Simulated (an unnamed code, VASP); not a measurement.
## MnS: VASP beside the unnamed code

The input INCAR:

```
PREC     = Accurate       # precision mode
ENCUT    = 600            # plane-wave cutoff, eV
EDIFF    = 1E-7           # SCF threshold, eV
ISMEAR   = 0              # smearing method
SIGMA    = 0.05           # smearing width, eV
LREAL    = F              # projectors in reciprocal space
LASPH    = T              # aspherical terms in the spheres
NELM     = 60             # most SCF steps
ALGO     = Normal         # electronic algorithm
ISIF     = 3              # what is computed and relaxed
LWAVE    = F              # write WAVECAR
LCHARG   = F              # write CHGCAR
GGA      = PE             # functional
IBRION   = 2              # ionic algorithm
NSW      = 50             # ionic steps
EDIFFG   = -0.01          # ionic threshold
```

The input KPOINTS:

```
Automatic mesh
0
Gamma
  12 12 6
```

POSCAR

```
MnS
1.0
    3.4605806135      0.0000000000      0.0000000000
   -1.7302903067      2.9969507231      0.0000000000
    0.0000000000      0.0000000000      5.9865265010
Mn S
2 2
Direct
    0.3333333333      0.6666666667      0.0096723900
    0.6666666667      0.3333333333      0.5096723900
    0.3333333333      0.6666666667      0.3753276100
    0.6666666667      0.3333333333      0.8753276100
```

Input for the unnamed code:

```yaml
crystal:
  lattice:
    - [3.460580629, 0.0, 0.0]
    - [-1.7302903145, 2.9969507366, 0.0]
    - [0.0, 0.0, 5.9865264786]
  atoms:
    - { symbol: Mn, position: [0.3333333333, 0.6666666667, 0.0096723892] }
    - { symbol: Mn, position: [0.6666666667, 0.3333333333, 0.5096723892] }
    - { symbol: S, position: [0.3333333333, 0.6666666667, 0.3753276108] }
    - { symbol: S, position: [0.6666666667, 0.3333333333, 0.8753276108] }
basis:
  ecutwfc: 420
  ecutrho_ratio: 4
kpoints:
  mp_grid: { grid: [12, 12, 6] }
hamiltonian:
  xc: pbe
scf:
  occupations: { method: gaussian, width: 0.05 }
output:
  forces: true
  stress: true
  eigenvalues: true
relax:
  f_tol: 0.01
  max_steps: 30
  cell: { stress_tol: 0.04 }
```

Alike in both runs: task relaxation of cell and atoms; functional PBE; k mesh 12 × 12 × 6; occupations gaussian, width 0.05 eV; no spin polarisation.

|  | VASP | unnamed code |
| --- | --- | --- |
| version | VASP 6.6.1 | unnamed code |
| potentials or method | VASP PAW PBE potentials, release 64 (Mn_pv, S) | scalar-relativistic, plane waves, PAW |
| plane-wave cutoff (eV) | 600 | 420 |
| valence electrons in the cell | 38 | 42 |

```tsv
	VASP	unnamed code	unnamed code less VASP
gap on the k mesh at the Fermi level, each at its own relaxed structure (eV)	none	none	-
relaxed volume (Å³/atom)	15.52	15.51	-0.016
relaxed length of the cell vector where the two differ most in proportion (Å)	3.453	3.452	-0.0017
```

A gap of «none» marks a metal or a gap that the smearing closes. VASP's potentials hold 38 valence electrons a cell and the unnamed code's 42, so a difference there can come from the potentials and not from the codes.

How long it took:

|  | VASP | unnamed code |
| --- | --- | --- |
| wall time | not given | 108 s |
| run on | 1 core | 1 thread |
| processor | AMD EPYC 9R45 (Zen 5) | Arm Neoverse N1 |
| launch command | `mpirun -np 1 vasp_std > vasp.out` | `dft run input.yaml --threads 1 --pin off --max-ram 2560MiB --backend cpu --events-out ev --progress --plain --runs-dir out` |

Each time is that of a single run on a shared host, so it is rough. The unnamed code's time covers its whole relaxation, of 5 steps. The unnamed code was a development build. These times show the scale of the cost.
